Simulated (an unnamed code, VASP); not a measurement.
Two plane-wave programs on RbBr

Contents of POSCAR:

```
RbBr
1.0
    0.0000000000      3.8694968646      3.8694968646
    3.8694968646      0.0000000000      3.8694968646
    3.8694968646      3.8694968646      0.0000000000
Rb Br
1 1
Direct
    0.0000000000      0.0000000000      0.0000000000
    0.2500000000      0.2500000000      0.2500000000
```

Contents of INCAR.step1:

```
SYSTEM = RbBr
ALGO = Normal ; EDIFF = 1E-5
ENCUT = 520 ; GGA = PE
ISIF = 2 ; ISMEAR = 0
LASPH = .True. ; LCHARG = .False.
LREAL = .False. ; LWAVE = .True.
NBANDS = 15 ; NELM = 80
PREC = Accurate ; SIGMA = 0.01
```

File INCAR.step2:

```
SYSTEM = RbBr
AEXX = 0.75 ; ALGO = Normal
EDIFF = 1E-7 ; ENCUT = 520
GGA = PE ; ISIF = 2
ISMEAR = 0 ; ISTART = 1
LASPH = .True. ; LCHARG = .False.
LHFCALC = .True. ; LREAL = .False.
LWAVE = .False. ; NBANDS = 15
NELM = 80 ; PREC = Accurate
PRECFOCK = Normal ; SIGMA = 0.01
```

File KPOINTS:

```
k-points
0
Gamma
  4 4 4
  0 0 0
```

Input for the unnamed code:

```yaml
crystal:
  lattice:
    - [0.0, 3.8694968646, 3.8694968646]
    - [3.8694968646, 0.0, 3.8694968646]
    - [3.8694968646, 3.8694968646, 0.0]
  atoms:
    - { symbol: Rb, position: [0.0, 0.0, 0.0] }
    - { symbol: Br, position: [0.25, 0.25, 0.25] }
kpoints:
  mp_grid: { grid: [4, 4, 4] }
hamiltonian:
  xc: { exchange: pbe, correlation: pbe, exx: { coeff: 0.75 } }
scf:
  occupations: { method: fixed }
  n_extra_bands: 4
output:
  forces: true
  stress: true
  eigenvalues: true
```

Alike in both runs: task single point; functional PBE-based global hybrid with a share of 0.75 of exact exchange; k mesh 4 × 4 × 4; no spin polarisation.

|  | VASP | unnamed code |
| --- | --- | --- |
| version | VASP 6.6.1 | unnamed code |
| potentials or method | VASP PAW PBE potentials, release 64 (Rb_sv, Br) | plane waves |
| plane-wave cutoff (eV) | 520 | 420 |
| occupations | gaussian, width 0.01 eV | fixed |
| valence electrons in the cell | 16 | 16 |

|  | VASP | unnamed code | unnamed code less VASP |
| --- | --- | --- | --- |
| gap on the k mesh at the Fermi level (eV) | 9.73 | 9.71 | -0.023 |
| pressure (GPa) | -0.2 | -0.2 | +0.06 |

VASP's potentials were made for PBE, not for PBE-based global hybrid. The unnamed code's warnings: stress exchange threshold loose, stress scf threshold loose.

Time and hardware:

|  | unnamed code | VASP |
| --- | --- | --- |
| wall time | 14 s | not given |
| run on | 4 threads | 1 core |
| processor | Arm Neoverse V1 | Intel Xeon Platinum 8375C (Ice Lake) |
| launch command | `dft run input.yaml --threads 4 --pin off --max-ram 3686MiB --backend cpu --events-out ev --progress --plain --runs-dir out` | `mpirun -np 1 vasp_std > vasp.out` |

Each time is that of a single run on a host shared with other jobs, which can slow it. A time includes anything else that the run computed. The unnamed code was a development build. These times show the scale of the cost.
